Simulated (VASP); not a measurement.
The system is CsBr.

```
CELL_PARAMETERS angstrom
4.31960 0.00000 0.00000
0.00000 4.31960 0.00000
0.00000 0.00000 4.31960
ATOMIC_POSITIONS crystal
Cs 0.00000 0.00000 0.00000
Br 0.50000 0.50000 0.50000
```

Base run:

| Quantity | Value |
| --- | --- |
| Program | VASP 6.6.1 |
| Functional | PBE |
| Potentials or basis | VASP PAW PBE potentials, release 64 (Cs_sv, Br) |
| Cutoff | 500 eV |
| k mesh | 4 × 4 × 4 |
| Occupations | gaussian, width 0.01 eV |
| Spin | no spin polarisation |

Its results: band gap on the k mesh 4.42 eV (least direct gap 4.43 eV); pressure 0.7 GPa.

The run is repeated on the same cell with these changes: functional from PBE to PBEsol. What comes out?

Band gap on the k mesh 4.24 eV (least direct gap 4.24 eV); pressure -0.7 GPa.

PBEsol binds more tightly than PBE, so the same cell stands under less pressure.

Caveats: spin-orbit coupling is left out, which moves the levels of the heavy elements; the PAW data sets were made with another functional, which shifts forces and pressure a little (at least some runs).

Wall times with 2 atoms in the input: PBEsol single point, 14 s; PBE single point, 16 s. They ran on one MPI rank of AMD EPYC 7R13. Launch command: `mpirun -np 1 vasp_std > vasp.out`. Each time covers all that its run computed. The hosts were shared with other jobs, which can slow a run.
